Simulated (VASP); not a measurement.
The system is Pt.

```
Pt
1.0
     0.00000    1.96155    1.96155
     1.96155    0.00000    1.96155
     1.96155    1.96155    0.00000
Pt
1
Direct
  0.00000 0.00000 0.00000
```

| Property | Result |
| --- | --- |
| Program | VASP 6.6.1 |
| Task | relaxation of cell and atoms |
| Functional | LDA |
| Potentials or basis | VASP PAW LDA potentials, release 64 (Pt) |
| Cutoff | 500 eV |
| k mesh | 22 × 22 × 22 |
| Occupations | fermi-dirac, width 0.05 eV |
| Spin | no spin polarisation |

At the start: pressure -5.8 GPa; volume 15.09 Å³/atom.

Q: Where does the relaxation end?

A: Over 4 steps the energy falls by 5.5 meV/atom and the volume is 14.80 Å³/atom (-2.0 %); space group Fm-3m (No. 225, to 0.1 Å) before and after.

Step by step:
```
step  energy change (eV)  largest force (eV/Å)  pressure (GPa)  volume (Å³)
   1              0.0000                0.0000           -5.78        15.09
   2              0.0489                0.0000           21.57        13.94
   3             -0.0055                0.0000           -0.15        14.80
   4             -0.0055                0.0000           -0.02        14.80
```

Final structure:
```
Pt
1.0
     0.00000    1.94858    1.94858
     1.94858    0.00000    1.94858
     1.94858    1.94858    0.00000
Pt
1
Cartesian
  3.8972 3.8972 3.8972
```

Cost: the LDA cell relaxation behind this needed 90 s on one MPI rank of Intel Xeon (Emerald Rapids). The command was `mpirun -np 1 vasp_std > vasp.out`. The host was shared with other jobs.
